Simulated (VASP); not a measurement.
Wanted: the native input for a VASP 6.6.1 run.

| Property | Result |
| --- | --- |
| Task | relaxation of cell and atoms |
| Functional | PBE |
| Potentials or basis | VASP PAW PBE potentials, release 64 (B, P) |
| Cutoff | 500 eV |
| k mesh | 12 × 12 × 12 |
| Occupations | gaussian, width 0.01 eV |
| Spin | no spin polarisation |
| Dipole correction | no |
| Further INCAR settings | ALGO = Normal; EDIFF = 1e-07; IBRION = 2; EDIFFG = -0.001; NSW = 80; ISIF = 3 |

The structure of BP lies in POSCAR:

```
BP
1.0
    0.0000000000      2.2741519252      2.2741519252
    2.2741519252      0.0000000000      2.2741519252
    2.2741519252      2.2741519252      0.0000000000
B P
1 1
Direct
    0.0000000000      0.0000000000      0.0000000000
    0.2500000000      0.2500000000      0.2500000000
```

The input as run:

INCAR

```
PREC = Accurate
ENCUT = 500
EDIFF = 1E-7
ISMEAR = 0
SIGMA = 0.01
LREAL = F
LASPH = T
NELM = 120
ALGO = Normal
ISIF = 3
LWAVE = F
LCHARG = F
GGA = PE
IBRION = 2
NSW = 80
EDIFFG = -0.001
GGA_COMPAT = F
NELMIN = 4
```

KPOINTS

```
Automatic mesh
0
Gamma
  12 12 12
```

Potentials or basis: VASP PAW PBE potentials, release 64 (B, P).

Command:

```console
$ cat potpaw_PBE.64/B/POTCAR potpaw_PBE.64/P/POTCAR > POTCAR
$ mpirun -np 1 vasp_std > vasp.out
```

It gave:

* Relaxed volume: 11.75 Å³/atom
* Relaxed cell: a = 3.215 Å, b = 3.215 Å, c = 3.215 Å, α = 60.00°, β = 60.00°, γ = 60.00°
* Space group after relaxing (to 0.1 Å): F-43m (No. 216)
* Energy gained by relaxing: 0.0 meV/atom
* Ionic steps: 3
* Pressure after relaxing: 0.0 GPa
* Band gap on the k mesh: 1.24 eV (least direct gap 3.39 eV)

Wall time 21 s on 1 thread of Intel Xeon 8481C, with other jobs on the host, peak memory 0.14 GiB.
